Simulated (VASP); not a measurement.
# TiAl3 (R3m) in VASP: notebook

Runs on TiAl3. Level: r2SCAN. Tasks: single point.

Everything below comes from runs of VASP 6.6.1. Logs are shortened: lines on timing, memory, paths and dates and some standing lists are left out, and cuts for length are marked.

**1. The cell of the first run**

It takes space group R3m (No. 160, trigonal). The conventional cell has a = 5.594 Å, b = 5.594 Å, c = 6.851 Å, α = 90.00°, β = 90.00°, γ = 120.00°. Ti (site symmetry 3m) has 12 Al at 2.64 to 2.96 Å within 3.5 Å. Al (site symmetry m) has 4 Ti at 2.64 to 2.96 Å and 8 Al at 2.80 Å within 3.5 Å.

**2. Single point, r2SCAN (atom 1 (Ti) moved -0.200 Å along Cartesian [1 1 1])**

Contents of POSCAR:

```
TiAl3
1.0
    3.9556712500      0.0000000000      0.0000000000
    0.0000000000      3.9556712500      0.0000000000
    0.0000000000      0.0000000000      3.9556712500
Ti Al
1 3
Direct
   -0.0291910137     -0.0291910137     -0.0291910137
    0.5000000000      0.5000000000      0.0000000000
    0.5000000000      0.0000000000      0.5000000000
    0.0000000000      0.5000000000      0.5000000000
```

Contents of INCAR.step1:

```
SYSTEM = TiAl3
PREC = Accurate ; ENCUT = 520
ISMEAR = 0 ; SIGMA = 0.15
LREAL = .FALSE. ; LASPH = .TRUE.
NELM = 80 ; NBANDS = 18
GGA = PE ; ALGO = Normal
EDIFF = 1E-4 ; LWAVE = .TRUE.
LCHARG = .FALSE.
```

Contents of INCAR.step2:

```
SYSTEM = TiAl3
PREC = Accurate ; ENCUT = 520
EDIFF = 1E-7 ; ISMEAR = 0
SIGMA = 0.15 ; LREAL = .FALSE.
LASPH = .TRUE. ; NELM = 80
ALGO = Normal ; ISIF = 2
LWAVE = .FALSE. ; LCHARG = .FALSE.
METAGGA = R2SCAN ; LMIXTAU = .TRUE.
NBANDS = 18 ; ISTART = 1
```

Contents of KPOINTS:

```
regular mesh
0
G
  12 12 12
  0 0 0
```

Potentials or basis: VASP PAW PBE potentials, release 64 (Ti_sv, Al).

Launch:

```console
$ cat potpaw_PBE.64/Ti_sv/POTCAR potpaw_PBE.64/Al/POTCAR > POTCAR
$ cp INCAR.step1 INCAR
$ mpirun -np 1 vasp_std > vasp.out
$ cp INCAR.step2 INCAR
$ mpirun -np 1 vasp_std > vasp.out
```

OUTCAR:

```text
SYSTEM = TiAl3
   PREC = Accurate
   ENCUT = 520
   EDIFF = 1E-7
   ISMEAR = 0
   LREAL = .FALSE.
   LASPH = .TRUE.
   NELM = 80
   ISIF = 2
   METAGGA = R2SCAN
   ISTART = 1

 ion  position               nearest neighbor table
   1  0.971  0.971  0.971-   2 2.64   3 2.64   4 2.64   4 2.80   3 2.80   4 2.80   2 2.80   3 2.80
                             2 2.80   3 2.96   4 2.96   2 2.96
   2  0.500  0.500  0.000-   1 2.64   3 2.80   4 2.80   3 2.80   4 2.80   3 2.80   3 2.80   4 2.80
                             4 2.80   1 2.80   1 2.80   1 2.96
   3  0.500  0.000  0.500-   1 2.64   2 2.80   4 2.80   2 2.80   2 2.80   4 2.80   2 2.80   4 2.80
                             4 2.80   1 2.80   1 2.80   1 2.96
   4  0.000  0.500  0.500-   1 2.64   2 2.80   3 2.80   2 2.80   3 2.80   2 2.80   3 2.80   2 2.80
                             3 2.80   1 2.80   1 2.80   1 2.96

  LATTYP: Found a simple cubic cell.
 ALAT       =     3.9556712500

  Lattice vectors:

 A1 = (   3.9556712500,   0.0000000000,   0.0000000000)
 A2 = (   0.0000000000,   3.9556712500,   0.0000000000)
 A3 = (   0.0000000000,   0.0000000000,   3.9556712500)

Analysis of symmetry for initial positions (statically):
=====================================================================
 Subroutine PRICEL returns:
 Original cell was already a primitive cell.

 Routine SETGRP: Setting up the symmetry group for a
 simple cubic supercell.

 Subroutine GETGRP returns: Found  6 space group operations
 (whereof  6 operations were pure point group operations)
 out of a pool of 48 trial point group operations.

The static configuration has the point symmetry C_3v.

Analysis of symmetry for dynamics (positions and initial velocities):
=====================================================================
 Subroutine PRICEL returns:
 Original cell was already a primitive cell.

 Routine SETGRP: Setting up the symmetry group for a
 simple cubic supercell.

 Subroutine GETGRP returns: Found  6 space group operations
 (whereof  6 operations were pure point group operations)
 out of a pool of 48 trial point group operations.

The dynamic configuration has the point symmetry C_3v.

 Subroutine INISYM returns: Found  6 space group operations
 (whereof  6 operations are pure point group operations),
 and found     1 'primitive' translations

----------------------------------------------------------------------------------------

                                     Primitive cell

[... 95 lines left out ...]
   LREAL  =      F    real-space projection
   EDIFFG = 0.1E-05   stopping-criterion for IOM
   NSW    =      0    number of steps for IOM
   IBRION =     -1    ionic relax: 0-MD 1-quasi-New 2-CG
   NFREE  =      0    steps in history (QN), initial steepest desc. (CG)
   ISIF   =      2    stress and relaxation
   ISYM   =      2    0-nonsym 1-usesym 2-fastsym
   POTIM  = 0.5000    time-step for ionic-motion
   TEBEG  =    0.0;   TEEND  =   0.0 temperature during run
   PSTRESS=    0.0 pullay stress
   NELECT =      21.0000    total number of electrons
   NUPDOWN=      -1.0000    fix difference up-down
   EMIN   =  10.00;   EMAX   =-10.00  energy-range for DOS
   EFERMI =   0.00;   METHOD = LEGACY
   ISMEAR =     0;   SIGMA  =   0.15  broadening in eV -4-tet -1-fermi 0-gaus
   EFERMI_NEDOS =   21; number of points for ismear=-14 and -15
   IALGO  =     38    algorithm
   IMIX   =      4    mixing-type and parameters
     AMIX     =   0.40;   BMIX     =  1.00
     AMIX_MAG =   1.60;   BMIX_MAG =  1.00
  volume/ion in A,a.u.               =      15.47       104.42
  Fermi-wavevector in a.u.,A,eV,Ry     =   1.141811  2.157711 17.738371  1.303733
  Thomas-Fermi vector in A             =   2.278511
   LORBIT       =      0    0 simple, 1 ext, 2 COOP (PROOUT), +10 PAW based schemes
   METAGGA = R2SCAN    functional components
   LHFCALC =     F    Hartree Fock is set to
   AEXX    =    0.0000 exact exchange contribution
   IVDW    =     0    specifies the selected vdW correction
   LEPSILON=     F    determine dielectric tensor
   LRPA    =     F    only Hartree local field effects (RPA)
 non-spin polarized calculation
 Gauss-broadening in eV      SIGMA  =   0.15
  energy-cutoff  :      520.00
  volume of cell :       61.90
 maximum number of plane-waves:      1743
 NGX is ok and might be reduce to    30

 number of electron      21.0000000 magnetization

 Free energy of the ion-electron system (eV)
  ---------------------------------------------------
  ext. energy  EPLUGINS =         0.00000000
  ---------------------------------------------------
  free energy    TOTEN  =       -34.62299269 eV

  energy without entropy =      -34.59667637  energy(sigma->0) =      -34.60983453

 E-fermi :   9.1417     XC(G=0): -11.5836

 val. band max:        9.1327737584   @ k =   0.3333   0.3333   0.0000
 cond. band min:       9.1463074224   @ k =   0.2500   0.2500   0.0833
 fundamental gap:      0.0135336640
 Fermi energy:         9.1417145546

 k-point     1 :       0.0000    0.0000    0.0000
  band No.  band energies     occupation
      1     -50.1405      2.00000
      2     -25.4220      2.00000
      3     -25.4084      2.00000
      4     -25.4084      2.00000
      5      -2.3263      2.00000
      6       5.9044      2.00000
[... 481 lines left out ...]
      5      -0.9484      2.00000
      6       2.3658      2.00000
[... 10 lines left out ...]
     17      13.8411      0.00000
     18      14.8398      0.00000

 [... further k-points ...]

------------------------ aborting loop because EDIFF is reached ----------------------------------------

  FORCE on cell =-STRESS in cart. coord.  units (eV):
  Direction    XX          YY          ZZ          XY          YZ          ZX
  --------------------------------------------------------------------------------------
  -------------------------------------------------------------------------------------
  Total        0.5018233      0.5018233      0.5018233      0.2413674      0.2413674      0.2413674
  in kB       12.9897515     12.9897515     12.9897515      6.2478207      6.2478207      6.2478207
  external PRESSURE =      12.9897515 kB  Pullay stress =       0.0000000 kB

 VOLUME and BASIS-vectors are now :
 -----------------------------------------------------------------------------
  energy-cutoff  :      520.00
  volume of cell :       61.90
      direct lattice vectors                 reciprocal lattice vectors
     3.955671250  0.000000000  0.000000000     0.252801595  0.000000000  0.000000000
     0.000000000  3.955671250  0.000000000     0.000000000  0.252801595  0.000000000
     0.000000000  0.000000000  3.955671250     0.000000000  0.000000000  0.252801595

 POSITION                                       TOTAL-FORCE (eV/Angst)
 -----------------------------------------------------------------------------------
      3.84020      3.84020      3.84020         1.194072      1.194072      1.194072
      1.97784      1.97784      0.00000        -0.535668     -0.535668     -0.122736
      1.97784      0.00000      1.97784        -0.535668     -0.122736     -0.535668
      0.00000      1.97784      1.97784        -0.122736     -0.535668     -0.535668
 -----------------------------------------------------------------------------------
    total drift:                               -0.002573     -0.002573     -0.002569

  FREE ENERGIE OF THE ION-ELECTRON SYSTEM (eV)
  ---------------------------------------------------
  free  energy   TOTEN  =       -34.6229926948 eV

  energy  without entropy=      -34.5966763718  energy(sigma->0) =      -34.60983453
```

Run time: 9.3 min. Hardware: 1 thread of Intel Xeon 8259CL, shared host; peak memory 0.32 GiB.

What came out:

```
Free energy            : -34.6230 eV
Pressure               : 1.3 GPa
Largest force          : 2.068 eV/Å
Band gap on the k mesh : zero (an odd number of electrons rules out a gap without spin polarisation)
```

Forces in eV/Å, atoms in the order of the input:
```
Ti   1.194  1.194  1.194
Al  -0.536 -0.536 -0.123
Al  -0.536 -0.123 -0.536
Al  -0.123 -0.536 -0.536
```

Caveat: the cell differs from its parent crystal (atom 1 (Ti) moved -0.200 Å along Cartesian [1 1 1]); the PAW data sets were made with another functional, which shifts forces and pressure a little.

**3. Single point, r2SCAN (atom 1 (Ti) moved +0.150 Å along Cartesian [1 1 1])**

POSCAR, as its differences from that of step 2:

```diff
@@ -8,3 +8,3 @@
 Direct
-   -0.0291910137     -0.0291910137     -0.0291910137
+    0.0218932603      0.0218932603      0.0218932603
     0.5000000000      0.5000000000      0.0000000000
```

Contents of INCAR.step1:

```
PREC     = Accurate       # precision mode
ENCUT    = 520            # plane-wave cutoff, eV
ISMEAR   = 0              # smearing method
SIGMA    = 0.15           # smearing width, eV
LREAL    = False          # projectors in reciprocal space
LASPH    = True           # aspherical terms in the spheres
NELM     = 100            # most SCF steps
NBANDS   = 18             # bands
GGA      = PE             # functional
ALGO     = Normal         # electronic algorithm
EDIFF    = 1E-4           # SCF threshold, eV
LWAVE    = True           # write WAVECAR
LCHARG   = False          # write CHGCAR
```

Contents of INCAR.step2:

```
PREC     = Accurate       # precision mode
ENCUT    = 520            # plane-wave cutoff, eV
EDIFF    = 1E-6           # SCF threshold, eV
ISMEAR   = 0              # smearing method
SIGMA    = 0.15           # smearing width, eV
LREAL    = False          # projectors in reciprocal space
LASPH    = True           # aspherical terms in the spheres
NELM     = 100            # most SCF steps
ALGO     = Normal         # electronic algorithm
ISIF     = 2              # what is computed and relaxed
LWAVE    = False          # write WAVECAR
LCHARG   = False          # write CHGCAR
METAGGA  = R2SCAN         # meta-GGA
LMIXTAU  = True         
NBANDS   = 18             # bands
ISTART   = 1
```

Contents of KPOINTS:

```
regular mesh
0
Gamma
  12 12 12
```

Potentials or basis: VASP PAW PBE potentials, release 64 (Ti_sv, Al).

Launch:

```console
$ cat potpaw_PBE.64/Ti_sv/POTCAR potpaw_PBE.64/Al/POTCAR > POTCAR
$ cp INCAR.step1 INCAR
$ mpirun -np 1 vasp_std > vasp.out
$ cp INCAR.step2 INCAR
$ mpirun -np 1 vasp_std > vasp.out
```

It took 9.7 min on 1 thread of Intel Xeon 8259CL, shared host; peak memory 0.32 GiB.

It converged, with:

- Free energy: -34.7130 eV
- Pressure: 0.7 GPa
- Largest force: 1.533 eV/Å
- Band gap on the k mesh: zero (an odd number of electrons rules out a gap without spin polarisation)

Forces on the atoms (eV/Å):
```
Ti  -0.885 -0.885 -0.885
Al   0.395  0.395  0.096
Al   0.395  0.096  0.395
Al   0.096  0.395  0.395
```

Stress tensor (GPa, compression positive):
```
0.71 0.35 0.35
0.35 0.71 0.35
0.35 0.35 0.71
```

Levels at points of the mesh, in eV from the Fermi level:
```csv
k point,band 8,band 9,band 10,band 11,band 12,band 13
"(0.00, 0.00, 0.00)",-2.38,-2.36,-2.36,0.13,0.13,0.18
"(0.50, 0.00, 0.00)",-2.44,-2.30,0.27,0.69,0.84,0.87
"(0.50, 0.50, 0.00)",-5.40,-1.37,-1.36,0.59,1.07,1.18
"(0.50, 0.50, 0.50)",-5.26,-3.86,-3.86,-3.85,0.24,1.48
```

Caveat: the cell differs from its parent crystal (atom 1 (Ti) moved +0.150 Å along Cartesian [1 1 1]); the PAW data sets were made with another functional, which shifts forces and pressure a little.
